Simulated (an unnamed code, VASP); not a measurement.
**One calculation of Li, two programs**

Contents of POSCAR:

```
Li
1.0
    2.9696339048      0.0000000000      0.0000000000
   -1.4848169524      2.5717784015      0.0000000000
    0.0000000000      0.0000000000      9.6771574236
Li
4
Direct
    1.0000000000      1.0000000000      1.0000000000
    1.0000000000      1.0000000000      0.5000000000
    0.3333333333      0.6666666667      0.2500000000
    0.6666666667      0.3333333333      0.7500000000
```

The input INCAR.step1:

```
SYSTEM = Li
  PREC = Accurate
  ENCUT = 830
  ISMEAR = -1
  SIGMA = 0.1
  LREAL = .FALSE.
  LASPH = .TRUE.
  NELM = 120
  NBANDS = 14
  GGA = PE
  ALGO = Normal
  EDIFF = 1E-5
  LWAVE = .TRUE.
  LCHARG = .FALSE.
  GGA_COMPAT = .FALSE.
```

File INCAR.step2:

```
SYSTEM = Li
  PREC = Accurate
  ENCUT = 830
  EDIFF = 1E-6
  ISMEAR = -1
  SIGMA = 0.1
  LREAL = .FALSE.
  LASPH = .TRUE.
  NELM = 120
  ALGO = Normal
  ISIF = 2
  LWAVE = .FALSE.
  LCHARG = .TRUE.
  METAGGA = R2SCAN
  LMIXTAU = .TRUE.
  LELF = .TRUE.
  LVHAR = .TRUE.
  NBANDS = 14
  ISTART = 1
  GGA_COMPAT = .FALSE.
```

KPOINTS

```
regular mesh
0
G
  13 13 4
  0 0 0
```

Input for the unnamed code:

```yaml
crystal:
  lattice:
    - [2.9696339048, 0.0, 0.0]
    - [-1.4848169524, 2.5717784015, 0.0]
    - [0.0, 0.0, 9.6771574236]
  atoms:
    - { symbol: Li, position: [1.0, 1.0, 1.0] }
    - { symbol: Li, position: [1.0, 1.0, 0.5] }
    - { symbol: Li, position: [0.3333333333, 0.6666666667, 0.25] }
    - { symbol: Li, position: [0.6666666667, 0.3333333333, 0.75] }
hamiltonian:
  xc: r2scan
  pseudopotentials:
    kind: paw
    paw:
      Li: "pseudopotentials/Li.paw"
basis:
  ecutwfc: 500
  fft_grid_basis: typed
kpoints:
  mp_grid: { grid: [13, 13, 4], shift: [0, 0, 0] }
magnetization:
  spin_polarized: false
scf:
  occupations: { method: fermi_dirac, width: 0.1 }
  lower_state_search: "off"
output:
  stress: true
  write_density: true
  write_potential: true
  elf: true
  volumetric_format: npy
```

Alike in both runs: task single point; functional r2SCAN; k mesh 13 × 13 × 4; occupations fermi-dirac, width 0.1 eV; no spin polarisation.

|  | VASP | unnamed code |
| --- | --- | --- |
| version | VASP 6.6.1 | unnamed code |
| potentials or method | VASP PAW PBE potentials, release 64 (Li_sv) | plane waves (500 eV) with PAW, scalar-relativistic |
| plane-wave cutoff (eV) | 830 | 500 |
| valence electrons in the cell | 12 | 12 |

```csv
,VASP,unnamed code,unnamed code less VASP
pressure (GPa),1.8,2.1,+0.25
"traceless stress, the component that is largest in VASP (GPa)",0.18,0.09,-0.081
```

VASP's potentials were made for PBE, not for r2SCAN. With one functional, cell and mesh, what is left measures potentials, basis and numerics.

How long it took:

- unnamed code: 11 s of wall time on 1 thread of an Intel Xeon Platinum 8259CL (Skylake/Cascade Lake), started by `dft run input.yaml --threads 1 --pin off --max-ram 3584MiB --backend cpu --events-out ev --progress --plain --runs-dir out`.

Each time is that of a single run on a host shared with other jobs, which can slow it. A run may also have computed things that aren't shown. The unnamed code was a development build. These times show the scale of the cost.
